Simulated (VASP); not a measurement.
# BP (P6_3mc) in VASP: single point with HSE06

Aim: the single point of BP with HSE06.

Everything below comes from runs of VASP 6.6.1. Logs are shortened: lines on timing, memory, paths and dates and some standing lists are left out, and cuts for length are marked.

**1. The cell of the first run**

Symmetry: P6_3mc, No. 186, hexagonal system. Conventional cell: a = 3.191 Å, b = 3.191 Å, c = 5.295 Å, α = 90.00°, β = 90.00°, γ = 120.00°. B (site symmetry 3m) has 4 P at 1.96 to 1.98 Å within 2.6 Å. Within 2.6 Å of P (site symmetry 3m) lie 4 B at 1.96 to 1.98 Å.

**2. Single point, HSE06**

The input, POSCAR:

```
BP
1.0
    3.1908130352      0.0000000000      0.0000000000
   -1.5954065176      2.7633251472      0.0000000000
    0.0000000000      0.0000000000      5.2953715670
B P
2 2
Direct
    0.3333333333      0.6666666667      0.0004301683
    0.6666666667      0.3333333333      0.5004301683
    0.3333333333      0.6666666667      0.3745698317
    0.6666666667      0.3333333333      0.8745698317
```

The input, INCAR.step1:

```
  PREC = Accurate
  ENCUT = 520
  EDIFF = 1E-5
  ISMEAR = 0
  SIGMA = 0.01
  LREAL = False
  LASPH = True
  NELM = 100
  ALGO = Normal
  ISIF = 2
  LWAVE = True
  NBANDS = 16
  GGA = PE
```

The input, INCAR.step2:

```
  PREC = Accurate
  ENCUT = 520
  EDIFF = 1E-6
  ISMEAR = 0
  SIGMA = 0.01
  LREAL = False
  LASPH = True
  NELM = 100
  ALGO = Normal
  ISIF = 2
  LWAVE = False
  LCHARG = True
  GGA = PE
  LHFCALC = True
  HFSCREEN = 0.2079
  PRECFOCK = Normal
  LELF = True
  LVHAR = True
  NBANDS = 16
  ISTART = 1
```

The input, KPOINTS:

```
regular mesh
0
Gamma
  6 6 4
```

Potentials or basis: VASP PAW PBE potentials, release 64 (B, P).

Launch:

```sh
$ cat potpaw_PBE.64/B/POTCAR potpaw_PBE.64/P/POTCAR > POTCAR
$ cp INCAR.step1 INCAR
$ mpirun -np 1 vasp_std > vasp.out
$ cp INCAR.step2 INCAR
$ mpirun -np 1 vasp_std > vasp.out
```

OUTCAR:

```text
PREC = Accurate
   ENCUT = 520
   EDIFF = 1E-6
   ISMEAR = 0
   LREAL = False
   LASPH = True
   NELM = 100
   ISIF = 2
   GGA = PE
   LHFCALC = True
   HFSCREEN = 0.2079
   PRECFOCK = Normal
   ISTART = 1

 ion  position               nearest neighbor table
   1  0.333  0.667  0.000-   4 1.96   4 1.96   4 1.96   3 1.98
   2  0.667  0.333  0.500-   3 1.96   3 1.96   3 1.96   4 1.98
   3  0.333  0.667  0.375-   2 1.96   2 1.96   2 1.96   1 1.98
   4  0.667  0.333  0.875-   1 1.96   1 1.96   1 1.96   2 1.98

  LATTYP: Found a hexagonal cell.
 ALAT       =     3.1908130352
 C/A-ratio  =     1.6595681128

  Lattice vectors:

 A1 = (   3.1908130352,   0.0000000000,   0.0000000000)
 A2 = (  -1.5954065176,   2.7633251472,   0.0000000000)
 A3 = (   0.0000000000,   0.0000000000,   5.2953715670)

Analysis of symmetry for initial positions (statically):
=====================================================================
 Subroutine PRICEL returns:
 Original cell was already a primitive cell.

 Routine SETGRP: Setting up the symmetry group for a
 hexagonal supercell.

 Subroutine GETGRP returns: Found 12 space group operations
 (whereof  6 operations were pure point group operations)
 out of a pool of 24 trial point group operations.

The static configuration has the point symmetry C_3v.
 The point group associated with its full space group is C_6v.

Analysis of symmetry for dynamics (positions and initial velocities):
=====================================================================
 Subroutine PRICEL returns:
 Original cell was already a primitive cell.

 Routine SETGRP: Setting up the symmetry group for a
 hexagonal supercell.

 Subroutine GETGRP returns: Found 12 space group operations
 (whereof  6 operations were pure point group operations)
 out of a pool of 24 trial point group operations.

The dynamic configuration has the point symmetry C_3v.
 The point group associated with its full space group is C_6v.

 Subroutine INISYM returns: Found 12 space group operations
 (whereof  6 operations are pure point group operations),
 and found     1 'primitive' translations

----------------------------------------------------------------------------------------

                                     Primitive cell

  volume of cell :      46.6906

  direct lattice vectors                    reciprocal lattice vectors
     3.190813035  0.000000000  0.000000000     0.313399748  0.180941429  0.000000000
    -1.595406518  2.763325147  0.000000000     0.000000000  0.361882857  0.000000000
     0.000000000  0.000000000  5.295371567     0.000000000  0.000000000  0.188844161

  length of vectors
     3.190813035  3.190813035  5.295371567     0.361882857  0.361882857  0.188844161

  position of ions in fractional coordinates (direct lattice)
     0.333333333  0.666666667  0.000430168
     0.666666667  0.333333333  0.500430168
     0.333333333  0.666666667  0.374569832
     0.666666667  0.333333333  0.874569832

  ion indices of the primitive-cell ions
   primitive index   ion index
                 1           1
                 2           2
                 3           3
                 4           4

----------------------------------------------------------------------------------------

 KPOINTS: regular mesh

Automatic generation of k-mesh.
 Grid dimensions read from file:
 generate k-points for:    6    6    4

 Generating k-lattice:

  Cartesian coordinates                     Fractional coordinates (reciprocal lattice)
     0.052233291  0.030156905  0.000000000     0.166666667 -0.000000000  0.000000000
     0.000000000  0.060313810  0.000000000     0.000000000  0.166666667  0.000000000
     0.000000000  0.000000000  0.047211040     0.000000000  0.000000000  0.250000000

  Length of vectors
     0.060313810  0.060313810  0.047211040

  Shift w.r.t. Gamma in fractional coordinates (k-lattice)
     0.000000000  0.000000000  0.000000000

 Subroutine IBZKPT returns following result:
 ===========================================

 Found     21 irreducible k-points:

 Following reciprocal coordinates:
            Coordinates               Weight
  0.000000  0.000000  0.000000      1.000000
  0.166667  0.000000  0.000000      6.000000
  0.333333  0.000000  0.000000      6.000000
  0.500000  0.000000  0.000000      3.000000
  0.166667  0.166667  0.000000      6.000000
  0.333333  0.166667  0.000000     12.000000
[... 13 lines left out ...]
  0.333333  0.166667  0.500000     12.000000
  0.333333  0.333333  0.500000      2.000000
   k-points           NKPTS =     21   k-points in BZ     NKDIM =    144   number of bands    NBANDS=     16
   number of dos      NEDOS =    301   number of ions     NIONS =      4
   total plane-waves  NPLWV =  23040
   dimension x,y,z NGX =    24 NGY =   24 NGZ =   40
   dimension x,y,z NGXF=    48 NGYF=   48 NGZF=   80
   ions per type =               2   2
   NGX,Y,Z   is equivalent  to a cutoff of  12.50, 12.50, 12.56 a.u.
   NGXF,Y,Z  is equivalent  to a cutoff of  25.01, 25.01, 25.12 a.u.
 SYSTEM =  unknown system
   PREC   = accura    normal or accurate (medium, high low for compatibility)
   ISTART =      1    job   : 0-new  1-cont  2-samecut
   ICHARG =      0    charge: 1-file 2-atom 10-const
   ISPIN  =      1    spin polarized calculation?
   LNONCOLLINEAR =      F non collinear calculations
   LSORBIT =      F    spin-orbit coupling
   LASPH  =      T    aspherical Exc in radial PAW
   ENCUT  =  520.0 eV  38.22 Ry    6.18 a.u.   5.93  5.93  9.85*2*pi/ulx,y,z
   NELM   =    100;   NELMIN=  2; NELMDL=  0     # of ELM steps
   EDIFF  = 0.1E-05   stopping-criterion for ELM
   LREAL  =      F    real-space projection
   EDIFFG = 0.1E-04   stopping-criterion for IOM
   NSW    =      0    number of steps for IOM
   IBRION =     -1    ionic relax: 0-MD 1-quasi-New 2-CG
   NFREE  =      0    steps in history (QN), initial steepest desc. (CG)
   ISIF   =      2    stress and relaxation
   ISYM   =      3    0-nonsym 1-usesym 2-fastsym
   POTIM  = 0.5000    time-step for ionic-motion
   TEBEG  =    0.0;   TEEND  =   0.0 temperature during run
   PSTRESS=    0.0 pullay stress
   NELECT =      16.0000    total number of electrons
   NUPDOWN=      -1.0000    fix difference up-down
   EMIN   =  10.00;   EMAX   =-10.00  energy-range for DOS
   EFERMI =   0.00;   METHOD = LEGACY
   ISMEAR =     0;   SIGMA  =   0.01  broadening in eV -4-tet -1-fermi 0-gaus
   EFERMI_NEDOS =   21; number of points for ismear=-14 and -15
   IALGO  =     38    algorithm
   IMIX   =      1    mixing-type and parameters
     AMIX     =   0.40;   BMIX     =  1.00
     AMIX_MAG =   1.60;   BMIX_MAG =  1.00
  volume/ion in A,a.u.               =      11.67        78.77
  Fermi-wavevector in a.u.,A,eV,Ry     =   1.145614  2.164896 17.856707  1.312431
  Thomas-Fermi vector in A             =   2.282301
   LORBIT       =      0    0 simple, 1 ext, 2 COOP (PROOUT), +10 PAW based schemes
   GGA     = PE    functional components
   LHFCALC =     T    Hartree Fock is set to
   PRECFOCK=normal    Normal, Fast or Accurate (Low or Medium for compatibility)
   ENCUT4O =  -1.0   cutoff for four orbital integrals eV
   NKREDX  =     1    reduce k-point grid by
   NKREDY  =     1    reduce k-point grid by
   NKREDZ  =     1    reduce k-point grid by
   AEXX    =    0.2500 exact exchange contribution
   HFSCREEN=    0.2079 screening length (either q_TF or 0.3 A-1)
   HFSCREENC=   0.2079 screening length for correlation (either q_TF or 0.3 A-1)
   ENCUTFOCK=  -1.0 apply spherical cutoff to Coloumb kernel
   IVDW    =     0    specifies the selected vdW correction
   LEPSILON=     F    determine dielectric tensor
   LRPA    =     F    only Hartree local field effects (RPA)
 non-spin polarized calculation
 Gauss-broadening in eV      SIGMA  =   0.01
  energy-cutoff  :      520.00
  volume of cell :       46.69
 maximum number of plane-waves:      1278
 NGX is ok and might be reduce to    24
  NGX = 18; NGY = 18; NGZ = 30

 number of electron      16.0000001 magnetization

 Free energy of the ion-electron system (eV)
  ---------------------------------------------------
  ext. energy  EPLUGINS =         0.00000000
  ---------------------------------------------------
  free energy    TOTEN  =       -29.61155312 eV

  energy without entropy =      -29.61155312  energy(sigma->0) =      -29.61155312

 E-fermi :   7.4896     XC(G=0):  -9.0055

 val. band max:        7.3538449024   @ k =   0.0000   0.0000   0.0000
 cond. band min:       9.0513761452   @ k =   0.3333   0.3333   0.0000
 fundamental gap:      1.6975312428
 Fermi energy:         7.4895648761

 k-point     1 :       0.0000    0.0000    0.0000
  band No.  band energies     occupation
      1     -10.0997      2.00000
      2      -6.5447      2.00000
      3      -3.0022      2.00000
      4       5.0262      2.00000
      5       5.0262      2.00000
      6       6.8885      2.00000
[... 8 lines left out ...]
     15      16.4464      0.00000
     16      17.7632      0.00000

 k-point     2 :       0.1667    0.0000    0.0000
  band No.  band energies     occupation
      1      -9.6086      2.00000
      2      -6.0862      2.00000
      3      -2.5917      2.00000
      4       2.5547      2.00000
      5       4.1658      2.00000
      6       5.1995      2.00000
[... 8 lines left out ...]
     15      15.8266      0.00000
     16      17.4016      0.00000

 k-point     3 :       0.3333    0.0000    0.0000
  band No.  band energies     occupation
      1      -8.1917      2.00000
      2      -4.9062      2.00000
      3      -2.0301      2.00000
      4      -0.3289      2.00000
      5       1.6818      2.00000
      6       3.0134      2.00000
[... 8 lines left out ...]
     15      18.5275      0.00000
     16      18.7002      0.00000
[... 305 lines left out ...]
 k-point    20 :       0.3333    0.1667    0.5000
  band No.  band energies     occupation
      1      -5.8890      2.00000
      2      -5.8890      2.00000
      3      -1.8445      2.00000
      4      -1.8445      2.00000
      5       1.8643      2.00000
      6       1.8643      2.00000
[... 8 lines left out ...]
     15      18.2833      0.00000
     16      18.2833      0.00000

 k-point    21 :       0.3333    0.3333    0.5000
  band No.  band energies     occupation
      1      -4.9599      2.00000
      2      -4.9599      2.00000
      3      -2.3497      2.00000
      4      -2.3497      2.00000
      5       0.2842      2.00000
      6       0.2842      2.00000
[... 8 lines left out ...]
     15      18.0366      0.00000
     16      18.0366      0.00000

------------------------ aborting loop because EDIFF is reached ----------------------------------------

  FORCE on cell =-STRESS in cart. coord.  units (eV):
  Direction    XX          YY          ZZ          XY          YZ          ZX
  --------------------------------------------------------------------------------------
  -------------------------------------------------------------------------------------
  Total       -0.4954267     -0.4954267     -0.7026260      0.0000000      0.0000000      0.0000000
  in kB      -17.0004420    -17.0004420    -24.1104332      0.0000000      0.0000000      0.0000000
  external PRESSURE =     -19.3704391 kB  Pullay stress =       0.0000000 kB

 VOLUME and BASIS-vectors are now :
 -----------------------------------------------------------------------------
  energy-cutoff  :      520.00
  volume of cell :       46.69
      direct lattice vectors                 reciprocal lattice vectors
     3.190813035  0.000000000  0.000000000     0.313399748  0.180941429  0.000000000
    -1.595406518  2.763325147  0.000000000     0.000000000  0.361882857  0.000000000
     0.000000000  0.000000000  5.295371567     0.000000000  0.000000000  0.188844161

 POSITION                                       TOTAL-FORCE (eV/Angst)
 -----------------------------------------------------------------------------------
     -0.00000      1.84222      0.00228         0.000000      0.000000     -0.028191
      1.59541      0.92111      2.64996        -0.000000     -0.000000     -0.028191
     -0.00000      1.84222      1.98349        -0.000000      0.000000      0.028191
      1.59541      0.92111      4.63117         0.000000     -0.000000      0.028191
 -----------------------------------------------------------------------------------
    total drift:                                0.000000      0.000000     -0.000071

  FREE ENERGIE OF THE ION-ELECTRON SYSTEM (eV)
  ---------------------------------------------------
  free  energy   TOTEN  =       -29.6115531228 eV

  energy  without entropy=      -29.6115531228  energy(sigma->0) =      -29.61155312
```

It took 18 min on 1 thread of Intel Xeon Platinum 8488C (Sapphire Rapids), shared host; peak memory 0.27 GiB.

Results:

- Free energy: -29.6116 eV
- Pressure: -1.9 GPa
- Largest force: 0.028 eV/Å
- Band gap on the k mesh: 1.70 eV (least direct gap 3.62 eV)

Forces on the atoms (eV/Å):
```
B    0.000  0.000 -0.028
B    0.000  0.000 -0.028
P    0.000  0.000  0.028
P    0.000  0.000  0.028
```

Caveat: the PAW data sets were made with another functional, which shifts forces and pressure a little. A k mesh can miss the band edges.
